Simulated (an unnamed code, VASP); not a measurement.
**Lu3F2 in VASP and in the unnamed code**

Contents of INCAR:

```
SYSTEM = Lu3F2
PREC = Accurate
ENCUT = 520
EDIFF = 1E-7
ISMEAR = 0
SIGMA = 0.1
LREAL = .FALSE.
LASPH = .TRUE.
NELM = 100
ALGO = Normal
ISIF = 2
LWAVE = .FALSE.
LCHARG = .FALSE.
GGA = PE
NBANDS = 100
```

Contents of KPOINTS:

```
regular mesh
0
G
  4 4 4
  0 0 0
```

POSCAR

```
Lu3F2
1.0
    5.8913703500      0.0000000000      0.0000000000
    0.0000000000      5.8913703500      0.0000000000
    0.0000000000      0.0000000000      5.8913703500
Lu F
6 4
Direct
    0.0000000000      0.5000000000      0.5000000000
    0.0000000000      0.5000000000      0.0000000000
    0.5000000000      0.0000000000      0.5000000000
    0.0000000000      0.0000000000      0.5000000000
    0.5000000000      0.0000000000      0.0000000000
    0.5000000000      0.5000000000      0.0000000000
    0.2500000000      0.2500000000      0.2500000000
    0.2500000000      0.7500000000      0.7500000000
    0.7500000000      0.7500000000      0.2500000000
    0.7500000000      0.2500000000      0.7500000000
```

Input for the unnamed code:

```yaml
crystal:
  lattice:
    - [5.89137035, 0.0, 0.0]
    - [0.0, 5.89137035, 0.0]
    - [0.0, 0.0, 5.89137035]
  atoms:
    - { symbol: Lu, position: [0.0, 0.5, 0.5] }
    - { symbol: Lu, position: [0.0, 0.5, 0.0] }
    - { symbol: Lu, position: [0.5, 0.0, 0.5] }
    - { symbol: Lu, position: [0.0, 0.0, 0.5] }
    - { symbol: Lu, position: [0.5, 0.0, 0.0] }
    - { symbol: Lu, position: [0.5, 0.5, 0.0] }
    - { symbol: F, position: [0.25, 0.25, 0.25] }
    - { symbol: F, position: [0.25, 0.75, 0.75] }
    - { symbol: F, position: [0.75, 0.75, 0.25] }
    - { symbol: F, position: [0.75, 0.25, 0.75] }
basis:
  ecutwfc: 420
kpoints:
  mp_grid: { grid: [4, 4, 4] }
hamiltonian:
  xc: pbe
scf:
  occupations: { method: gaussian, width: 0.1 }
  lower_state_search: "off"
output:
  forces: true
  stress: true
  eigenvalues: true
```

Change from the starting cell: species swapped into the Zn3P2 type (Pn-3m, No. 224).

Alike in both runs: task single point; functional PBE; k mesh 4 × 4 × 4; occupations gaussian, width 0.1 eV; no spin polarisation.

|  | VASP | unnamed code |
| --- | --- | --- |
| version | VASP 6.6.1 | unnamed code |
| potentials or method | VASP PAW PBE potentials, release 64 (Lu, F) | scalar-relativistic, plane waves, PAW |
| plane-wave cutoff (eV) | 520 | 420 |
| valence electrons in the cell | 178 | 178 |

```csv
,VASP,unnamed code,unnamed code less VASP
gap on the k mesh at the Fermi level (eV),none,none,-
pressure (GPa),5.7,5.5,-0.14
```

A gap of «none» marks a metal or a gap that the smearing closes.

Neither program's run includes spin-orbit coupling.

Run times:

- unnamed code: 40 s of wall time on 1 thread of an Intel Xeon at 2.5 GHz (Skylake/Cascade Lake), started by `dft run input.yaml --threads 1 --pin off --max-ram 2560MiB --backend cpu --events-out ev --progress --plain --runs-dir out`.

Each run was timed once on a shared host, so it is rough. A time includes anything else that the run computed. The unnamed code was a development build. These times show the scale of the cost.
